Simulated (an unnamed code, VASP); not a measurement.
# Gd: VASP beside the unnamed code

INCAR

```
SYSTEM = Gd
  ALGO = Normal
  EDIFF = 1E-6
  ENCUT = 520
  GGA = PE
  ISIF = 2
  ISMEAR = -1
  ISPIN = 2
  IVDW = 12
  LASPH = .TRUE.
  LCHARG = .FALSE.
  LMAXMIX = 6
  LORBIT = 11
  LREAL = .FALSE.
  LWAVE = .FALSE.
  MAGMOM = 7
  NBANDS = 19
  NELM = 150
  PREC = Accurate
  SIGMA = 0.08
```

KPOINTS

```
k-points
0
G
  15 15 15
  0 0 0
```

POSCAR

```
Gd
1.0
   -1.9726961853      1.9726961853      1.9726961853
    1.9726961853     -1.9726961853      1.9726961853
    1.9726961853      1.9726961853     -1.9726961853
Gd
1
Direct
    0.0000000000      0.0000000000      0.0000000000
```

Input for the unnamed code:

```yaml
crystal:
  lattice:
    - [-1.9726961853, 1.9726961853, 1.9726961853]
    - [1.9726961853, -1.9726961853, 1.9726961853]
    - [1.9726961853, 1.9726961853, -1.9726961853]
  atoms:
    - { symbol: Gd, position: [0.0, 0.0, 0.0], spin: 7.0 }
magnetization:
  spin_polarized: true
kpoints:
  mp_grid: { grid: [15, 15, 15] }
scf:
  occupations: { method: fermi_dirac, width: 0.08 }
hamiltonian:
  xc: pbe
  pseudopotentials: { kind: all_electron, datasets: crystal }
  dispersion: d3bj
output:
  forces: true
  stress: true
  eigenvalues: true
```

Alike in both runs: task single point; functional PBE; dispersion D3(BJ); k mesh 15 × 15 × 15; occupations fermi-dirac, width 0.08 eV; collinear spin.

```csv
,VASP,unnamed code
version,VASP 6.6.1,unnamed code
potentials or method,"VASP PAW PBE potentials, release 64 (Gd), cutoff 520 eV","all-electron PAW with datasets made for the crystal, scalar-relativistic"
```

```csv
,VASP,unnamed code,unnamed code less VASP
gap on the k mesh at the Fermi level (eV),none,none,-
pressure (GPa),0.5,0.4,-0.07
net moment per atom (μB),7.60,7.59,-0.008
size of the moment on the site where the two differ most (μB),7.00,7.32,+0.310
```

Site moments also hang on the region over which each program counts them. A gap of «none» marks a metal or a gap that the smearing closes. The unnamed code ran all-electron here, and VASP with PAW potentials.

Neither program's run includes spin-orbit coupling.

Time and hardware:

|  | VASP | unnamed code |
| --- | --- | --- |
| wall time | not given | 29 s |
| run on | 1 core | 1 thread |
| processor | virtual AMD Turin | Arm Neoverse V1 |
| launch command | `mpirun -np 1 vasp_std > vasp.out` | `dft run input.yaml --threads 1 --pin off --max-ram 3072MiB --backend cpu --events-out ev --progress --plain --runs-dir out` |

Each time is that of a single run on a shared host, so it is rough. A time includes anything else that the run computed. The unnamed code was a development build. These times show the scale of the cost.
